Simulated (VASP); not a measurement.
# I (P6/mmm) in VASP: a series of runs, part 2 of 2

VASP 6.6.1.

## (3) Relaxation of cell and atoms, PBEsol

INCAR reads:

```
SYSTEM = I
  PREC = Accurate
  ENCUT = 500
  EDIFF = 1E-7
  ISMEAR = 0
  SIGMA = 0.1
  LREAL = .False.
  LASPH = .True.
  NELM = 120
  ALGO = Normal
  ISIF = 3
  LWAVE = .False.
  LCHARG = .False.
  GGA = PS
  IBRION = 2
  NSW = 90
  EDIFFG = -0.04
  GGA_COMPAT = .False.
  NELMIN = 4
```

KPOINTS reads:

```
regular mesh
0
Gamma
  3 3 6
  0 0 0
```

POSCAR reads:

```
I
1.0
    6.2158820030      0.0000000000      0.0000000000
   -3.1079410015      5.3831117216      0.0000000000
    0.0000000000      0.0000000000      3.0533544345
I
3
Direct
    0.0000000000      0.0000000000      0.0000000000
    0.3333333333      0.6666666667      0.5000000000
    0.6666666667      0.3333333333      0.5000000000
```

Potentials or basis: VASP PAW PBE potentials, release 64 (I).

Launch:

```
$ cat potpaw_PBE.64/I/POTCAR > POTCAR
$ mpirun -np 1 vasp_std > vasp.out
```

OUTCAR:

```text
SYSTEM = I
   PREC = Accurate
   ENCUT = 500
   EDIFF = 1E-7
   ISMEAR = 0
   LREAL = .False.
   LASPH = .True.
   NELM = 120
   ISIF = 3
   GGA = PS
   IBRION = 2
   NSW = 90
   EDIFFG = -0.04
   NELMIN = 4

 ion  position               nearest neighbor table
   1  0.000  0.000  0.000-
   2  0.333  0.667  0.500-
   3  0.667  0.333  0.500-

  LATTYP: Found a hexagonal cell.
 ALAT       =     6.2158820030
 C/A-ratio  =     0.4912182105

  Lattice vectors:

 A1 = (   6.2158820030,   0.0000000000,   0.0000000000)
 A2 = (  -3.1079410015,   5.3831117216,   0.0000000000)
 A3 = (   0.0000000000,   0.0000000000,   3.0533544345)

Analysis of symmetry for initial positions (statically):
=====================================================================
 Subroutine PRICEL returns:
 Original cell was already a primitive cell.

 Routine SETGRP: Setting up the symmetry group for a
 hexagonal supercell.

 Subroutine GETGRP returns: Found 24 space group operations
 (whereof 24 operations were pure point group operations)
 out of a pool of 24 trial point group operations.

The static configuration has the point symmetry D_6h.

Analysis of symmetry for dynamics (positions and initial velocities):
=====================================================================
 Subroutine PRICEL returns:
[... 158 lines left out ...]
  external PRESSURE =       8.2206116 kB  Pullay stress =       0.0000000 kB
[... 24 lines left out ...]
--------------------------------------- Ionic step        2  -------------------------------------------

 number of electron      21.0000003 magnetization

 E-fermi :   4.5319     XC(G=0):  -9.2144

 val. band max:        4.5211698063   @ k =   0.3333  -0.0000   0.3333
 cond. band min:       4.5327123603   @ k =   0.0000   0.0000   0.1667
 fundamental gap:      0.0115425541
 Fermi energy:         4.5318861273

 k-point     1 :       0.0000    0.0000    0.0000
  band No.  band energies     occupation
      1      -9.4104      2.00000
      2      -8.3414      2.00000
      3      -8.2498      2.00000
      4       0.7549      2.00000
      5       0.7549      2.00000
      6       0.9538      2.00000
      7       0.9538      2.00000
      8       4.3106      1.99825
      9       4.3106      1.99825
     10       6.5568      0.00000
     11       7.3840      0.00000
     12       7.4775      0.00000
     13      10.1190      0.00000
     14      12.4915      0.00000
[... 369 lines left out ...]
--------------------------------------- Ionic step        7  -------------------------------------------

 number of electron      21.0000010 magnetization

 Free energy of the ion-electron system (eV)
  ---------------------------------------------------
  ext. energy  EPLUGINS =         0.00000000
  ---------------------------------------------------
  free energy    TOTEN  =        -4.70073438 eV

  energy without entropy =       -4.69952015  energy(sigma->0) =       -4.70012727

 E-fermi :   2.4006     XC(G=0):  -7.8657

 val. band max:        2.2797421468   @ k =   0.3333   0.3333   0.5000
 cond. band min:       2.5273199957   @ k =   0.0000   0.0000   0.1667
 fundamental gap:      0.2475778489
 Fermi energy:         2.4005969630

 k-point     1 :       0.0000    0.0000    0.0000
  band No.  band energies     occupation
      1     -11.7816      2.00000
      2     -11.5164      2.00000
      3     -11.5044      2.00000
      4      -1.1310      2.00000
      5      -1.1310      2.00000
      6      -1.1263      2.00000
      7      -1.1263      2.00000
      8       0.2767      2.00000
      9       0.2767      2.00000
     10       5.9790      0.00000
     11       6.0547      0.00000
     12       6.1745      0.00000
     13       6.1819      0.00000
     14       9.6378      0.00000
[... 215 lines left out ...]
  FREE ENERGIE OF THE ION-ELECTRON SYSTEM (eV)
  ---------------------------------------------------
  free  energy   TOTEN  =        -4.7007343819 eV

  energy  without entropy=       -4.6995201499  energy(sigma->0) =       -4.70012727

 reached required accuracy - stopping structural energy minimisation
```

OSZICAR:

```text
N       E                     dE             d eps       ncg     rms          rms(c)
DAV:   1     0.110482771905E+03    0.11048E+03   -0.75888E+03   336   0.113E+03
DAV:   2     0.230101431373E+01   -0.10818E+03   -0.10551E+03   478   0.175E+02
DAV:   3    -0.434366702009E+01   -0.66447E+01   -0.66117E+01   378   0.512E+01
[... 102 lines left out ...]
DAV:  10    -0.470077839475E+01    0.22381E-03   -0.13150E-04   462   0.766E-02    0.375E-01
DAV:  11    -0.470074357923E+01    0.34816E-04   -0.12981E-05   468   0.237E-02    0.126E-01
DAV:  12    -0.470073561396E+01    0.79653E-05   -0.21132E-06   448   0.982E-03    0.222E-02
DAV:  13    -0.470073432842E+01    0.12855E-05   -0.14043E-07   252   0.309E-03    0.367E-03
DAV:  14    -0.470073438194E+01   -0.53512E-07   -0.43506E-08   198   0.174E-03
   7 F= -.47007344E+01 E0= -.47001273E+01  d E =-.110845E-01
```

Run time: 3.5 min. Hardware: 1 thread of Intel Xeon 8481C, shared host; peak memory 0.23 GiB.

What came out:

```
Free energy                           : -4.7007 eV
Relaxed volume                        : 45.27 Å³/atom
Relaxed cell                          : a = 7.425 Å, b = 7.425 Å, c = 2.844 Å, α = 90.00°, β = 90.00°, γ = 120.00°
Space group after relaxing (to 0.1 Å) : P6/mmm (No. 191)
Energy gained by relaxing             : 121.2 meV/atom
Ionic steps                           : 7
Pressure after relaxing               : 0.0 GPa
Band gap on the k mesh                : zero (an odd number of electrons rules out a gap without spin polarisation)
```

Step by step:
```
step  energy change (eV)  largest force (eV/Å)  pressure (GPa)  volume (Å³)
   1              0.0000                0.0000            0.82       102.17
   2             -0.0402                0.0000            0.40       104.75
   3             -0.1872                0.0000           -0.35       112.54
   4             -0.3544                0.0000            0.50       128.10
   5             -0.3526                0.0000            0.81       130.08
   6             -0.3582                0.0000           -0.51       140.08
   7             -0.3637                0.0000           -0.01       135.80
```

Final structure:
```yaml
crystal:
  lattice:
    - [7.42479, 0.00000, 0.00000]
    - [-3.71240, 6.43006, 0.00000]
    - [0.00000, 0.00000, 2.84442]
  atoms:
    - { symbol: I, position: [0.00000, 0.00000, 0.00000] }
    - { symbol: I, position: [0.33333, 0.66667, 0.50000] }
    - { symbol: I, position: [0.66667, 0.33333, 0.50000] }
```

Levels at points of the mesh, in eV from the Fermi level:
| k point | band 6 | band 7 | band 8 | band 9 | band 10 | band 11 | band 12 | band 13 | band 14 |
| --- | --- | --- | --- | --- | --- | --- | --- | --- | --- |
| (0.00, 0.00, 0.00) | -3.53 | -3.53 | -2.12 | -2.12 | 3.58 | 3.65 | 3.77 | 3.78 | 7.24 |
| (0.00, 0.00, 0.50) | -6.22 | -1.00 | -1.00 | -0.68 | -0.68 | -0.30 | -0.30 | 4.97 | 4.97 |

Caveat: the k points lie up to 0.37 Å⁻¹ apart in the final cell, too coarse for converged energies and pressures of a metal; the volume moved by over 15 % at a fixed basis, so the end points are rough; the PAW data sets were made with another functional, which shifts forces and pressure a little; spin-orbit coupling is left out, which moves the levels of the heavy elements; an odd number of electrons without spin polarisation forces a metal; a magnetic or distorted state may lie lower.

## (4) Relaxation of cell and atoms, PBEsol

This run uses another cell than the first one, of 52.06 Å³/atom.

INCAR reads:

```
SYSTEM = I
  PREC = Accurate
  ENCUT = 500
  EDIFF = 1E-7
  ISMEAR = 0
  SIGMA = 0.1
  LREAL = .FALSE.
  LASPH = .TRUE.
  NELM = 120
  ALGO = Normal
  ISIF = 3
  LWAVE = .FALSE.
  LCHARG = .FALSE.
  GGA = PS
  IBRION = 2
  NSW = 90
  EDIFFG = -0.04
  GGA_COMPAT = .FALSE.
  NELMIN = 4
```

KPOINTS reads:

```
Automatic mesh
0
G
  3 3 4
  0 0 0
```

POSCAR reads:

```
I
1.0
    6.6507048369      0.0000000000      0.0000000000
   -3.3253524184      5.7596793418      0.0000000000
    0.0000000000      0.0000000000      4.0771712261
I
3
Direct
    0.0000000000      0.0000000000      0.0000000000
    0.3333333333      0.6666666667      0.5000000000
    0.6666666667      0.3333333333      0.5000000000
```

Launch:

```
$ cat potpaw_PBE.64/I/POTCAR > POTCAR
$ mpirun -np 1 vasp_std > vasp.out
```

Run time: 5.6 min. Hardware: 1 thread of Intel Xeon 8481C, shared host; peak memory 0.27 GiB.

Results (log left out):

- Free energy: -5.0468 eV
- Relaxed volume: 33.90 Å³/atom
- Relaxed cell: a = 6.202 Å, b = 6.202 Å, c = 3.052 Å, α = 90.00°, β = 90.00°, γ = 120.00°
- Space group after relaxing (to 0.1 Å): P6/mmm (No. 191)
- Pressure after relaxing: 0.0 GPa
- Band gap on the k mesh: zero (an odd number of electrons rules out a gap without spin polarisation)

Stress tensor (GPa, compression positive):
```
 0.11  0.00  0.00
 0.00  0.11  0.00
 0.00  0.00 -0.09
```

Final structure:
```
CELL_PARAMETERS angstrom
6.20225 0.00000 0.00000
-3.10113 5.37131 0.00000
0.00000 0.00000 3.05250
ATOMIC_POSITIONS crystal
I 0.00000 0.00000 0.00000
I 0.33333 0.66667 0.50000
I 0.66667 0.33333 0.50000
```

Levels at points of the mesh, in eV from the Fermi level:
```tsv
k point	band 9	band 10	band 11	band 12	band 13	band 14
(0.00, 0.00, 0.00)	0.23	2.08	2.98	3.41	6.14	8.01
(0.00, 0.00, 0.50)	-0.62	-0.62	-0.17	-0.17	4.60	4.60
```

Caveat: the k points lie up to 0.51 Å⁻¹ apart in the final cell, too coarse for converged energies and pressures of a metal; the volume moved by over 15 % at a fixed basis, so the end points are rough; the PAW data sets were made with another functional, which shifts forces and pressure a little; spin-orbit coupling is left out, which moves the levels of the heavy elements; an odd number of electrons without spin polarisation forces a metal; a magnetic or distorted state may lie lower.

## (5) The runs side by side

```tsv
task	cell	k mesh	gap on the mesh (eV)	pressure (GPa)	relaxed volume (Å³/atom)
single point	a = 6.216, b = 6.216, c = 3.053 Å, angles 90.0, 90.0, 120.0°, 3 atoms	3 × 3 × 4	none	-0.1	-
relaxation of cell and atoms	relaxed from a = 6.216, b = 6.216, c = 3.053 Å, angles 90.0, 90.0, 120.0°, 3 atoms	3 × 3 × 6	none	0.0	45.27
relaxation of cell and atoms	relaxed from a = 6.651, b = 6.651, c = 4.077 Å, angles 90.0, 90.0, 120.0°, 3 atoms	3 × 3 × 4	none	0.0	33.90
```

Alike in all rows: level PBEsol; potentials or basis VASP PAW PBE potentials, release 64 (I); no spin polarisation; cutoff (eV) 500; smearing gaussian 0.1 eV.

Caveats: all runs use coarse meshes; the PAW data sets were made with another functional, which shifts forces and pressure a little; spin-orbit coupling is left out, which moves the levels of the heavy elements; an odd number of electrons without spin polarisation forces a metal; a magnetic or distorted state may lie lower; the volume moved by over 15 % at a fixed basis, so the end points are rough (at least some runs).

Total energies depend on the potentials used, so only differences within one code and one set of settings carry meaning.

The gap in the log of VASP goes by the Fermi energy; the results here count the filled bands.